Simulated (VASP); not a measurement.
# TiO2 in VASP: relaxation of cell and atoms with PBEsol

Aim: the relaxation of cell and atoms of TiO2 with PBEsol.

Program: VASP 6.6.1. These are calculated values, not measurements. Logs are shortened: lines on timing, memory, paths and dates and some standing lists are left out, and cuts for length are marked.

## Step 1: The cell of the first run

The typed cell holds 9 atoms: a = 5.748 Å, b = 5.748 Å, c = 6.317 Å, α = 90.00°, β = 90.00°, γ = 120.00°.

## Step 2: Relaxation of cell and atoms, PBEsol

Input file INCAR:

```
SYSTEM = TiO2
ALGO     = Normal         ! electronic algorithm
EDIFF    = 1E-7           ! SCF threshold, eV
EDIFFG   = -0.005         ! ionic threshold
ENCUT    = 600            ! plane-wave cutoff, eV
GGA      = PS             ! functional
IBRION   = 2              ! ionic algorithm
ISIF     = 3              ! what is computed and relaxed
ISMEAR   = -1             ! smearing method
KPAR     = 4            
LASPH    = .TRUE.         ! aspherical terms in the spheres
LCHARG   = .FALSE.        ! write CHGCAR
LREAL    = .FALSE.        ! projectors in reciprocal space
LWAVE    = .FALSE.        ! write WAVECAR
NELM     = 80             ! most SCF steps
NSW      = 80             ! ionic steps
PREC     = Accurate       ! precision mode
SIGMA    = 0.02           ! smearing width, eV
```

Input file KPOINTS:

```
k-points
0
G
  6 6 4
  0 0 0
```

Input file POSCAR:

```
TiO2
1.0
    5.7480780953      0.0000000000      0.0000000000
   -2.8740390476      4.9779816535      0.0000000000
    0.0000000000      0.0000000000      6.3168969361
Ti O
3 6
Direct
    0.4999539254      0.4999539254      0.0000000000
    0.0000000000      0.5000460746      0.6666666667
    0.5000460746      0.0000000000      0.3333333333
    0.2128786027      0.4257922504      0.8333181444
    0.5742077496      0.7870863523      0.1666514778
    0.2129136477      0.7871213973      0.4999848111
    0.4257922504      0.2128786027      0.1666818556
    0.7871213973      0.2129136477      0.5000151889
    0.7870863523      0.5742077496      0.8333485222
```

Potentials or basis: VASP PAW PBE potentials, release 64 (Ti_sv, O).

On the command line:

```sh
$ cat potpaw_PBE.64/Ti_sv/POTCAR potpaw_PBE.64/O/POTCAR > POTCAR
$ mpirun -np 4 vasp_std > vasp.out
```

OUTCAR:

```text
SYSTEM = TiO2
   EDIFF = 1E-7
   EDIFFG = -0.005
   ENCUT = 600
   GGA = PS
   IBRION = 2
   ISIF = 3
   ISMEAR = -1
   LASPH = .TRUE.
   LREAL = .FALSE.
   NELM = 80
   NSW = 80
   PREC = Accurate

 ion  position               nearest neighbor table
   1  0.500  0.500  0.000-   4 1.82   7 1.82   9 1.82   5 1.82
   2  0.000  0.500  0.667-   9 1.82   6 1.82   4 1.82   8 1.82
   3  0.500  0.000  0.333-   5 1.82   8 1.82   7 1.82   6 1.82
   4  0.213  0.426  0.833-   1 1.82   2 1.82
   5  0.574  0.787  0.167-   3 1.82   1 1.82
   6  0.213  0.787  0.500-   2 1.82   3 1.82
   7  0.426  0.213  0.167-   1 1.82   3 1.82
   8  0.787  0.213  0.500-   3 1.82   2 1.82
   9  0.787  0.574  0.833-   2 1.82   1 1.82

  LATTYP: Found a hexagonal cell.
 ALAT       =     5.7480780953
 C/A-ratio  =     1.0989580920

  Lattice vectors:

 A1 = (   5.7480780953,   0.0000000000,   0.0000000000)
 A2 = (  -2.8740390476,   4.9779816535,   0.0000000000)
 A3 = (   0.0000000000,   0.0000000000,   6.3168969361)

Analysis of symmetry for initial positions (statically):
=====================================================================
 Subroutine PRICEL returns:
 Original cell was already a primitive cell.

 Routine SETGRP: Setting up the symmetry group for a
 hexagonal supercell.

 Subroutine GETGRP returns: Found  6 space group operations
 (whereof  2 operations were pure point group operations)
 out of a pool of 24 trial point group operations.

The static configuration has the point symmetry C_2 .
 The point group associated with its full space group is D_3 .

Analysis of symmetry for dynamics (positions and initial velocities):
=====================================================================
 Subroutine PRICEL returns:
 Original cell was already a primitive cell.

 Routine SETGRP: Setting up the symmetry group for a
 hexagonal supercell.

 Subroutine GETGRP returns: Found  6 space group operations
 (whereof  2 operations were pure point group operations)
 out of a pool of 24 trial point group operations.

The dynamic configuration has the point symmetry C_2 .
 The point group associated with its full space group is D_3 .

 Subroutine INISYM returns: Found  6 space group operations
 (whereof  2 operations are pure point group operations),
 and found     1 'primitive' translations

----------------------------------------------------------------------------------------

                                     Primitive cell

  volume of cell :     180.7506

  direct lattice vectors                    reciprocal lattice vectors
     5.748078095  0.000000000  0.000000000     0.173971192  0.100442315  0.000000000
    -2.874039048  4.977981653  0.000000000     0.000000000  0.200884629  0.000000000
     0.000000000  0.000000000  6.316896936     0.000000000  0.000000000  0.158305575

  length of vectors
     5.748078095  5.748078095  6.316896936     0.200884629  0.200884629  0.158305575

  position of ions in fractional coordinates (direct lattice)
     0.499953925  0.499953925  0.000000000
     0.000000000  0.500046075  0.666666667
     0.500046075  0.000000000  0.333333333
     0.212878603  0.425792250  0.833318144
     0.574207750  0.787086352  0.166651478
     0.212913648  0.787121397  0.499984811
     0.425792250  0.212878603  0.166681856
     0.787121397  0.212913648  0.500015189
     0.787086352  0.574207750  0.833348522

  ion indices of the primitive-cell ions
   primitive index   ion index
                 1           1
                 2           2
                 3           3
                 4           4
                 5           5
                 6           6
                 7           7
                 8           8
                 9           9

----------------------------------------------------------------------------------------

 KPOINTS: k-points

Automatic generation of k-mesh.
 Grid dimensions read from file:
 generate k-points for:    6    6    4

 Generating k-lattice:

  Cartesian coordinates                     Fractional coordinates (reciprocal lattice)
     0.028995199  0.016740386  0.000000000     0.166666667  0.000000000  0.000000000
     0.000000000  0.033480772  0.000000000     0.000000000  0.166666667  0.000000000
     0.000000000  0.000000000  0.039576394     0.000000000  0.000000000  0.250000000

  Length of vectors
     0.033480772  0.033480772  0.039576394

  Shift w.r.t. Gamma in fractional coordinates (k-lattice)
     0.000000000  0.000000000  0.000000000

 Subroutine IBZKPT returns following result:
 ===========================================

 Found     24 irreducible k-points:

 Following reciprocal coordinates:
            Coordinates               Weight
  0.000000  0.000000  0.000000      1.000000
  0.166667  0.000000  0.000000      6.000000
  0.333333  0.000000  0.000000      6.000000
  0.500000  0.000000  0.000000      3.000000
  0.166667  0.166667  0.000000      6.000000
  0.333333  0.166667  0.000000     12.000000
[... 16 lines left out ...]
  0.333333  0.166667  0.500000     12.000000
  0.333333  0.333333  0.500000      2.000000
   k-points           NKPTS =     24   k-points in BZ     NKDIM =     24   number of bands    NBANDS=     43
   number of dos      NEDOS =    301   number of ions     NIONS =      9
   total plane-waves  NPLWV = 115200
   dimension x,y,z NGX =    48 NGY =   48 NGZ =   50
   dimension x,y,z NGXF=    96 NGYF=   96 NGZF=  100
   ions per type =               3   6
   NGX,Y,Z   is equivalent  to a cutoff of  13.88, 13.88, 13.16 a.u.
   NGXF,Y,Z  is equivalent  to a cutoff of  27.77, 27.77, 26.32 a.u.
 SYSTEM =  TiO2
   PREC   = accura    normal or accurate (medium, high low for compatibility)
   ISTART =      0    job   : 0-new  1-cont  2-samecut
   ICHARG =      2    charge: 1-file 2-atom 10-const
   ISPIN  =      1    spin polarized calculation?
   LNONCOLLINEAR =      F non collinear calculations
   LSORBIT =      F    spin-orbit coupling
   LASPH  =      T    aspherical Exc in radial PAW
   ENCUT  =  600.0 eV  44.10 Ry    6.64 a.u.  11.48 11.48 12.62*2*pi/ulx,y,z
   NELM   =     80;   NELMIN=  2; NELMDL= -5     # of ELM steps
   EDIFF  = 0.1E-06   stopping-criterion for ELM
   LREAL  =      F    real-space projection
   EDIFFG = -.5E-02   stopping-criterion for IOM
   NSW    =     80    number of steps for IOM
   IBRION =      2    ionic relax: 0-MD 1-quasi-New 2-CG
   NFREE  =      1    steps in history (QN), initial steepest desc. (CG)
   ISIF   =      3    stress and relaxation
   ISYM   =      2    0-nonsym 1-usesym 2-fastsym
   POTIM  = 0.5000    time-step for ionic-motion
   TEBEG  =    0.0;   TEEND  =   0.0 temperature during run
   PSTRESS=    0.0 pullay stress
   NELECT =      72.0000    total number of electrons
   NUPDOWN=      -1.0000    fix difference up-down
   EMIN   =  10.00;   EMAX   =-10.00  energy-range for DOS
   EFERMI =   0.00;   METHOD = LEGACY
   ISMEAR =    -1;   SIGMA  =   0.02  broadening in eV -4-tet -1-fermi 0-gaus
   EFERMI_NEDOS =   21; number of points for ismear=-14 and -15
   IALGO  =     38    algorithm
   IMIX   =      4    mixing-type and parameters
     AMIX     =   0.40;   BMIX     =  1.00
     AMIX_MAG =   1.60;   BMIX_MAG =  1.00
  volume/ion in A,a.u.               =      20.08       135.53
  Fermi-wavevector in a.u.,A,eV,Ry     =   1.204553  2.276274 19.741330  1.450947
  Thomas-Fermi vector in A             =   2.340274
   LORBIT       =      0    0 simple, 1 ext, 2 COOP (PROOUT), +10 PAW based schemes
   GGA     = PS    functional components
   LHFCALC =     F    Hartree Fock is set to
   AEXX    =    0.0000 exact exchange contribution
   IVDW    =     0    specifies the selected vdW correction
   LEPSILON=     F    determine dielectric tensor
   LRPA    =     F    only Hartree local field effects (RPA)
 conjugate gradient relaxation of ions
 non-spin polarized calculation
  energy-cutoff  :      600.00
  volume of cell :      180.75
 maximum number of plane-waves:      6064
 NGX is ok and might be reduce to    48

--------------------------------------- Ionic step        1  -------------------------------------------

 number of electron      72.0000006 magnetization

 Free energy of the ion-electron system (eV)
  ---------------------------------------------------
  ext. energy  EPLUGINS =         0.00000000
  ---------------------------------------------------
  free energy    TOTEN  =       -83.18835712 eV

  energy without entropy =      -83.18835712  energy(sigma->0) =      -83.18835712

------------------------ aborting loop because EDIFF is reached ----------------------------------------

  FORCE on cell =-STRESS in cart. coord.  units (eV):
  Direction    XX          YY          ZZ          XY          YZ          ZX
  --------------------------------------------------------------------------------------
  -------------------------------------------------------------------------------------
  Total       -2.4316030     -2.4316030     -2.4788741     -0.0000000     -0.0000000     -0.0000000
  in kB      -21.5537832    -21.5537832    -21.9727955     -0.0000000     -0.0000000     -0.0000000
  external PRESSURE =     -21.6934540 kB  Pullay stress =       0.0000000 kB
[... 329 lines left out ...]
  energy  without entropy=      -83.2124791567  energy(sigma->0) =      -83.21247916

--------------------------------------- Ionic step        9  -------------------------------------------

 number of electron      72.0000007 magnetization

 Free energy of the ion-electron system (eV)
  ---------------------------------------------------
  ext. energy  EPLUGINS =         0.00000000
  ---------------------------------------------------
  free energy    TOTEN  =       -83.21251461 eV

  energy without entropy =      -83.21251461  energy(sigma->0) =      -83.21251461

 E-fermi :  -0.9979     XC(G=0):  -7.7206

 val. band max:       -1.4996642369   @ k =   0.0000   0.0000   0.5000
 cond. band min:       1.8966383386   @ k =   0.0000   0.0000   0.0000
 fundamental gap:      3.3963025755
 Fermi energy:        -0.9978881001

 k-point     1 :       0.0000    0.0000    0.0000
  band No.  band energies     occupation
      1     -56.5747      2.00000
      2     -56.5649      2.00000
      3     -56.5649      2.00000
      4     -33.1371      2.00000
      5     -33.1110      2.00000
      6     -33.1110      2.00000
[... 1129 lines left out ...]
  FREE ENERGIE OF THE ION-ELECTRON SYSTEM (eV)
  ---------------------------------------------------
  free  energy   TOTEN  =       -83.2125146101 eV

  energy  without entropy=      -83.2125146101  energy(sigma->0) =      -83.21251461

 reached required accuracy - stopping structural energy minimisation
```

Wall time 5.2 min (4 MPI ranks of AMD EPYC 9R45 (Zen 5), shared host); peak memory 0.44 GiB.

What came out:

```yaml
Free_energy: -83.2125 eV
Relaxed_volume: 19.67 Å³/atom
Relaxed_cell: a = 5.710 Å, b = 5.710 Å, c = 6.271 Å, α = 90.00°, β = 90.00°, γ = 120.00°
Space_group_after_relaxing_to_0.1_Å: P6_422 (No. 181)
Energy_gained_by_relaxing: 2.7 meV/atom
Ionic_steps: 9
Pressure_after_relaxing: 0.0 GPa
Band_gap_on_the_k_mesh: 3.40 eV (least direct gap 3.48 eV)
```

The path:
| step | energy change (eV) | largest force (eV/Å) | pressure (GPa) | volume (Å³) |
| --- | --- | --- | --- | --- |
| 1 | 0.0000 | 0.1113 | -2.17 | 180.75 |
| 2 | 0.0081 | 0.1953 | 2.64 | 173.73 |
| 3 | -0.0236 | 0.0276 | -0.03 | 177.45 |
| 4 | -0.0236 | 0.0304 | 0.01 | 177.39 |
| 5 | -0.0238 | 0.0249 | 0.02 | 177.31 |
| 6 | -0.0241 | 0.0084 | 0.03 | 177.08 |
| 7 | -0.0241 | 0.0029 | 0.04 | 177.00 |
| 8 | -0.0241 | 0.0060 | -0.09 | 177.18 |
| 9 | -0.0242 | 0.0001 | 0.00 | 177.06 |

Final structure:
```cif
data_structure
_symmetry_space_group_name_H-M 'P 1'
_symmetry_Int_Tables_number 1
_cell_length_a 5.7100
_cell_length_b 5.7100
_cell_length_c 6.2708
_cell_angle_alpha 90.000
_cell_angle_beta 90.000
_cell_angle_gamma 120.000
_cell_volume 177.06
loop_
_atom_site_label
_atom_site_type_symbol
_atom_site_fract_x
_atom_site_fract_y
_atom_site_fract_z
_atom_site_occupancy
Ti1 Ti 0.49999 0.49999 0.00000 1
Ti2 Ti 0.00000 0.50001 0.66667 1
Ti3 Ti 0.50001 0.00000 0.33333 1
O1 O 0.21251 0.42504 0.83334 1
O2 O 0.57496 0.78747 0.16667 1
O3 O 0.21253 0.78749 0.50000 1
O4 O 0.42504 0.21251 0.16666 1
O5 O 0.78749 0.21253 0.50000 1
O6 O 0.78747 0.57496 0.83333 1
```

Caveat: the PAW data sets were made with another functional, which shifts forces and pressure a little.
